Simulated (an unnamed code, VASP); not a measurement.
# Cs in VASP and in the unnamed code

```
Cs
1.0
    -2.88388    2.88388    2.88388
     2.88388   -2.88388    2.88388
     2.88388    2.88388   -2.88388
Cs
1
Direct
  0.00000 0.00000 0.00000
```

Alike in both runs: functional LDA; k mesh 8 × 8 × 8; occupations fermi-dirac, width 0.1 eV; no spin polarisation.

The unnamed code relaxed the structure, and its values are those at the end. VASP's run is a single point on that final structure, the one shown.

|  | VASP | unnamed code |
| --- | --- | --- |
| version | VASP 6.6.1 | unnamed code |
| potentials or method | VASP PAW LDA potentials, release 64 (Cs_sv) | plane waves (420 eV) with PAW (set soft_1), scalar-relativistic |
| plane-wave cutoff (eV) | 500 | 420 |
| valence electrons in the cell | 9 | 9 |

```csv
,VASP,unnamed code,unnamed code less VASP
pressure (GPa),0.0,0.0,+0.01
```

The unnamed code warns that its potentials were made for another functional, while VASP's fit it. LDA's correlation is that of Perdew and Zunger in VASP and of Perdew and Wang (1992) in the unnamed code.

Spin-orbit coupling is off throughout.

Time and hardware:

|  | VASP | unnamed code |
| --- | --- | --- |
| wall time | not given | 2.4 s |
| run on | 1 core | 2 threads |
| processor | AMD EPYC 7571 | Intel Xeon 6975P-C (Granite Rapids) |
| launch command | `mpirun -np 1 vasp_std > vasp.out` | `dft run input.yaml --threads 2 --pin off --max-ram 5120MiB --backend cpu --events-out ev --progress --plain --runs-dir out` |

Each time is that of a single run on a host shared with other jobs, which can slow it. The unnamed code's time covers its whole relaxation, of 5 steps. The unnamed code was a development build. These times show the scale of the cost.
